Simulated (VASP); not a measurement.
# MgO (Fm-3m) in VASP: elastic constants with LDA

Aim: the elastic constants of MgO with LDA.

All numbers are computed with VASP 6.6.1; they aren't measurements. Logs are shortened: lines on timing, memory, paths and dates and some standing lists are left out, and cuts for length are marked.

## 1. The cell of the first run

Symmetry: Fm-3m, No. 225, cubic system. The conventional cell has a = 4.249 Å, b = 4.249 Å, c = 4.249 Å, α = 90.00°, β = 90.00°, γ = 90.00°. Mg (site symmetry m-3m) has 6 O at 2.12 Å within 2.8 Å. Within 2.8 Å of O (site symmetry m-3m) lie 6 Mg at 2.12 Å.

## 2. Elastic constants, LDA

The input, INCAR:

```
PREC = Accurate ; ENCUT = 600
EDIFF = 1E-8 ; ISMEAR = 0
SIGMA = 0.01 ; LREAL = F
LASPH = T ; NELM = 120
ALGO = Normal ; ISIF = 3
LWAVE = F ; LCHARG = F
GGA = CA ; NBANDS = 11
IBRION = 6 ; NFREE = 2
POTIM = 0.015 ; NSW = 1
GGA_COMPAT = F
```

The input, KPOINTS:

```
regular mesh
0
Gamma
  10 10 10
```

The input, POSCAR:

```
MgO
1.0
    0.0000000000      2.1245000000      2.1245000000
    2.1245000000      0.0000000000      2.1245000000
    2.1245000000      2.1245000000      0.0000000000
Mg O
1 1
Direct
    0.0000000000      0.0000000000      0.0000000000
    0.5000000000      0.5000000000      0.5000000000
```

Potentials or basis: VASP PAW LDA potentials, release 64 (Mg, O).

On the command line:

```
cat potpaw_LDA.64/Mg/POTCAR potpaw_LDA.64/O/POTCAR > POTCAR
mpirun -np 1 vasp_std > vasp.out
```

OUTCAR:

```text
PREC = Accurate
   ENCUT = 600
   EDIFF = 1E-8
   ISMEAR = 0
   LREAL = F
   LASPH = T
   NELM = 120
   ISIF = 3
   GGA = CA
   IBRION = 6
   NFREE = 2
   POTIM = 0.015
   NSW = 1

 ion  position               nearest neighbor table
   1  0.000  0.000  0.000-   2 2.12   2 2.12   2 2.12   2 2.12   2 2.12   2 2.12
   2  0.500  0.500  0.500-   1 2.12   1 2.12   1 2.12   1 2.12   1 2.12   1 2.12

  LATTYP: Found a face centered cubic cell.
 ALAT       =     4.2490000000

  Lattice vectors:

 A1 = (   0.0000000000,   2.1245000000,   2.1245000000)
 A2 = (   2.1245000000,   0.0000000000,   2.1245000000)
 A3 = (   2.1245000000,   2.1245000000,   0.0000000000)

Analysis of symmetry for initial positions (statically):
=====================================================================
 Subroutine PRICEL returns:
 Original cell was already a primitive cell.

 Routine SETGRP: Setting up the symmetry group for a
 face centered cubic supercell.

 Subroutine GETGRP returns: Found 48 space group operations
 (whereof 48 operations were pure point group operations)
 out of a pool of 48 trial point group operations.

The static configuration has the point symmetry O_h .

Analysis of symmetry for dynamics (positions and initial velocities):
=====================================================================
 Subroutine PRICEL returns:
 Original cell was already a primitive cell.

 Routine SETGRP: Setting up the symmetry group for a
 face centered cubic supercell.

 Subroutine GETGRP returns: Found 48 space group operations
 (whereof 48 operations were pure point group operations)
 out of a pool of 48 trial point group operations.

The dynamic configuration has the point symmetry O_h .

 Subroutine INISYM returns: Found 48 space group operations
 (whereof 48 operations are pure point group operations),
 and found     1 'primitive' translations

----------------------------------------------------------------------------------------

                                     Primitive cell

  volume of cell :      19.1779

  direct lattice vectors                    reciprocal lattice vectors
     0.000000000  2.124500000  2.124500000    -0.235349494  0.235349494  0.235349494
     2.124500000  0.000000000  2.124500000     0.235349494 -0.235349494  0.235349494
     2.124500000  2.124500000  0.000000000     0.235349494  0.235349494 -0.235349494

  length of vectors
     3.004496713  3.004496713  3.004496713     0.407637281  0.407637281  0.407637281

  position of ions in fractional coordinates (direct lattice)
     0.000000000  0.000000000  0.000000000
     0.500000000  0.500000000  0.500000000

  ion indices of the primitive-cell ions
   primitive index   ion index
                 1           1
                 2           2

----------------------------------------------------------------------------------------

 KPOINTS: regular mesh

Automatic generation of k-mesh.
 Grid dimensions read from file:
 generate k-points for:   10   10   10

 Generating k-lattice:

  Cartesian coordinates                     Fractional coordinates (reciprocal lattice)
    -0.023534949  0.023534949  0.023534949     0.100000000  0.000000000  0.000000000
     0.023534949 -0.023534949  0.023534949     0.000000000  0.100000000  0.000000000
     0.023534949  0.023534949 -0.023534949     0.000000000  0.000000000  0.100000000

  Length of vectors
     0.040763728  0.040763728  0.040763728

  Shift w.r.t. Gamma in fractional coordinates (k-lattice)
     0.000000000  0.000000000  0.000000000

 Subroutine IBZKPT returns following result:
 ===========================================

 Found     47 irreducible k-points:

 Following reciprocal coordinates:
            Coordinates               Weight
  0.000000  0.000000  0.000000      1.000000
  0.100000  0.000000  0.000000      8.000000
  0.200000  0.000000  0.000000      8.000000
  0.300000  0.000000  0.000000      8.000000
  0.400000  0.000000  0.000000      8.000000
  0.500000  0.000000  0.000000      4.000000
[... 16 lines left out ...]
  0.300000  0.300000  0.000000      6.000000
[... 40 lines left out ...]
     AMIX_MAG =   1.60;   BMIX_MAG =  1.00
  volume/ion in A,a.u.               =       9.59        64.71
  Fermi-wavevector in a.u.,A,eV,Ry     =   1.223221  2.311552 20.357968  1.496268
  Thomas-Fermi vector in A             =   2.358339
   LORBIT       =      0    0 simple, 1 ext, 2 COOP (PROOUT), +10 PAW based schemes
   GGA     = CA    functional components
   LHFCALC =     F    Hartree Fock is set to
   AEXX    =    0.0000 exact exchange contribution
   IVDW    =     0    specifies the selected vdW correction
   LEPSILON=     F    determine dielectric tensor
   LRPA    =     F    only Hartree local field effects (RPA)
 finite differences with symmetry
 non-spin polarized calculation
 Gauss-broadening in eV      SIGMA  =   0.01
  energy-cutoff  :      600.00
  volume of cell :       19.18
 maximum number of plane-waves:       656
   NGX = 13   NGY = 13   NGZ = 13

--------------------------------------- Ionic step        1  -------------------------------------------

 number of electron       8.0000004 magnetization

 Free energy of the ion-electron system (eV)
  ---------------------------------------------------
  ext. energy  EPLUGINS =         0.00000000
  ---------------------------------------------------
  free energy    TOTEN  =       -13.39875797 eV

  energy without entropy =      -13.39875797  energy(sigma->0) =      -13.39875797

------------------------ aborting loop because EDIFF is reached ----------------------------------------

  FORCE on cell =-STRESS in cart. coord.  units (eV):
  Direction    XX          YY          ZZ          XY          YZ          ZX
  --------------------------------------------------------------------------------------
  -------------------------------------------------------------------------------------
  Total       -1.3884438     -1.3884438     -1.3884438      0.0000000      0.0000000      0.0000000
  in kB     -115.9948478   -115.9948478   -115.9948478      0.0000000      0.0000000      0.0000000
  external PRESSURE =    -115.9948478 kB  Pullay stress =       0.0000000 kB
[... 89 lines left out ...]
  FREE ENERGIE OF THE ION-ELECTRON SYSTEM (eV)
  ---------------------------------------------------
  free  energy   TOTEN  =       -13.4162068217 eV

  energy  without entropy=      -13.4162068217  energy(sigma->0) =      -13.41620682

[... ionic steps 4 to 14 ...]

--------------------------------------- Ionic step       15  -------------------------------------------

 number of electron       8.0000004 magnetization

------------------------ aborting loop because EDIFF is reached ----------------------------------------
[... 67 lines left out ...]
--------------------------------------- Ionic step       17  -------------------------------------------

 number of electron       8.0000002 magnetization

 Free energy of the ion-electron system (eV)
  ---------------------------------------------------
  ext. energy  EPLUGINS =         0.00000000
  ---------------------------------------------------
  free energy    TOTEN  =       -13.39825873 eV

  energy without entropy =      -13.39825873  energy(sigma->0) =      -13.39825873

 E-fermi :   2.7236     XC(G=0): -11.4658

 val. band max:        2.6820888563   @ k =   0.0000   0.0000   0.0000
 cond. band min:       7.0887916146   @ k =   0.0000   0.0000   0.0000
 fundamental gap:      4.4067027583
 Fermi energy:         2.7235911619

 k-point     1 :       0.0000    0.0000    0.0000
  band No.  band energies     occupation
      1     -14.1838      2.00000
      2       2.6818      2.00000
      3       2.6821      2.00000
      4       2.6821      2.00000
      5       7.0888      0.00000
      6      18.0676      0.00000
      7      18.0681      0.00000
      8      18.0681      0.00000
      9      22.0236      0.00000
     10      23.6352      0.00000
     11      23.6357      0.00000
[... 309 lines left out ...]
 k-point    24 :       0.4000    0.3000    0.0000
  band No.  band energies     occupation
      1     -12.9447      2.00000
      2      -0.8609      2.00000
      3       1.3910      2.00000
      4       1.6091      2.00000
      5      11.8227      0.00000
      6      12.5624      0.00000
      7      15.7334      0.00000
      8      20.2052      0.00000
      9      20.4120      0.00000
     10      26.9408      0.00000
     11      28.8571      0.00000

 [... further k-points ...]

------------------------ aborting loop because EDIFF is reached ----------------------------------------

  FORCE on cell =-STRESS in cart. coord.  units (eV):
  Direction    XX          YY          ZZ          XY          YZ          ZX
  --------------------------------------------------------------------------------------
  -------------------------------------------------------------------------------------
  Total       -1.3792830     -1.3877377     -1.3877377      0.0000000      0.0000000     -0.0000000
  in kB     -115.2295244   -115.9358548   -115.9358548      0.0000000      0.0000000     -0.0000000
  external PRESSURE =    -115.7004113 kB  Pullay stress =       0.0000000 kB
[... 17 lines left out ...]
  FREE ENERGIE OF THE ION-ELECTRON SYSTEM (eV)
  ---------------------------------------------------
  free  energy   TOTEN  =       -13.3982587252 eV

  energy  without entropy=      -13.3982587252  energy(sigma->0) =      -13.39825873

 INTERNAL STRAIN TENSORS FROM STRAINED CELLS
 ============================================

 INTERNAL STRAIN TENSOR FOR ION    1 for displacements in x,y,z  (eV/Angst):
          X           Y           Z          XY          YZ          ZX
  --------------------------------------------------------------------------------
  x     0.00000     0.00000    -0.00000     0.00000     0.00000     0.00000
  y     0.00000     0.00000    -0.00000    -0.00000     0.00000     0.00000
  z    -0.00000    -0.00000     0.00000     0.00000     0.00000     0.00000

 INTERNAL STRAIN TENSORS FROM DISPLACED ATOMS
 ============================================

 INTERNAL STRAIN TENSOR FOR ION    1 for displacements in x,y,z  (eV/Angst):
          X           Y           Z          XY          YZ          ZX
  --------------------------------------------------------------------------------
  x     0.00000     0.00000     0.00000     0.00000     0.00000     0.00000
  y     0.00000     0.00000     0.00000     0.00000     0.00000     0.00000
  z     0.00000     0.00000     0.00000     0.00000     0.00000     0.00000

 INTERNAL STRAIN TENSOR FOR ION    2 for displacements in x,y,z  (eV/Angst):
          X           Y           Z          XY          YZ          ZX
  --------------------------------------------------------------------------------
  x     0.00000     0.00000     0.00000     0.00000     0.00000     0.00000
  y     0.00000     0.00000     0.00000     0.00000     0.00000     0.00000
  z     0.00000     0.00000     0.00000     0.00000     0.00000     0.00000

 Eigenvectors and eigenvalues of the dynamical matrix
 ----------------------------------------------------

   1 f  =   10.584470 THz    66.504186 2PiTHz  353.059914 cm-1    43.773831 meV
             X         Y         Z           dx          dy          dz
      0.000000  0.000000  0.000000     0.577725    0.250705    0.000000
      2.124500  2.124500  2.124500    -0.712574   -0.309223    0.000000
[... 21 lines left out ...]
   6 f/i=    0.003829 THz     0.024060 2PiTHz    0.127728 cm-1     0.015836 meV
             X         Y         Z           dx          dy          dz
      0.000000  0.000000  0.000000     0.027954    0.616795    0.471342
      2.124500  2.124500  2.124500     0.022664    0.500071    0.382144

--------------------------------------------------------------------------------------------------------

 ELASTIC MODULI CONTR FROM IONIC RELAXATION (kBar)
 Direction    XX          YY          ZZ          XY          YZ          ZX
 --------------------------------------------------------------------------------
 XX           0.0000      0.0000      0.0000      0.0000      0.0000      0.0000
 YY           0.0000      0.0000      0.0000      0.0000      0.0000      0.0000
 ZZ           0.0000      0.0000      0.0000      0.0000      0.0000      0.0000
 XY           0.0000      0.0000      0.0000      0.0000      0.0000      0.0000
 YZ           0.0000      0.0000      0.0000      0.0000      0.0000      0.0000
 ZX           0.0000      0.0000      0.0000      0.0000      0.0000      0.0000
 --------------------------------------------------------------------------------

 TOTAL ELASTIC MODULI (kBar)
 Direction    XX          YY          ZZ          XY          YZ          ZX
 --------------------------------------------------------------------------------
 XX        2449.6786    890.9308    890.9308     -0.0000      0.0000      0.0000
 YY         890.9308   2449.6786    890.9308     -0.0000      0.0000     -0.0000
 ZZ         890.9308    890.9308   2449.6786      0.0000     -0.0000     -0.0000
 XY          -0.0000     -0.0000      0.0000   1441.6702      0.0000      0.0000
 YZ           0.0000      0.0000     -0.0000      0.0000   1441.6702      0.0000
 ZX           0.0000     -0.0000     -0.0000      0.0000      0.0000   1441.6702
 --------------------------------------------------------------------------------
```

Run time: 4.4 min. Hardware: 1 thread of Intel Xeon 8481C, shared host; peak memory 0.26 GiB.

Results:

```yaml
Elastic_constants_C11_C12_C44: 233, 77, 144 GPa
Voigt_bulk_modulus: 129 GPa
Highest_phonon_frequency_at_Γ_LO-TO_splitting_left_out: 353 cm⁻¹
```

Phonon frequencies in cm⁻¹ (negative: imaginary):
```tsv
q point	frequencies
(0.000, 0.000, 0.000)	0 0 0 353 353 353
```

Elastic tensor in Voigt notation (GPa, in the Cartesian axes of the cell as first typed):
```
233  77  77   0   0   0
 77 233  77   0   0   0
 77  77 233   0   0   0
  0   0   0 144   0   0
  0   0   0   0 144   0
  0   0   0   0   0 144
```

Clamped-ion elastic tensor (GPa):
```
233  77  77   0   0   0
 77 233  77   0   0   0
 77  77 233   0   0   0
  0   0   0 144   0   0
  0   0   0   0 144   0
  0   0   0   0   0 144
```

On the elastic constants: the cell is under a tension of 11.6 GPa (a pressure of −11.6 GPa), the mean of the first three numbers on the first "in kB" line of OUTCAR. By convention, VASP's IBRION = 6 tables give the curvature of the energy in logarithmic strain, while the moduli and stability follow from the slopes of stress against strain. In a stressed cell the two differ by the pressure in the nine constants of the upper-left block (C11, C12, …, C33). So 11.6 GPa was taken from those nine, and the others, such as C44, are unchanged. That makes C11 233 GPa in place of 245, and the Voigt bulk modulus 129 GPa in place of 141. The table in the OUTCAR excerpt is as VASP printed it.

Caveat: the cell is under stress, which shifts elastic constants.
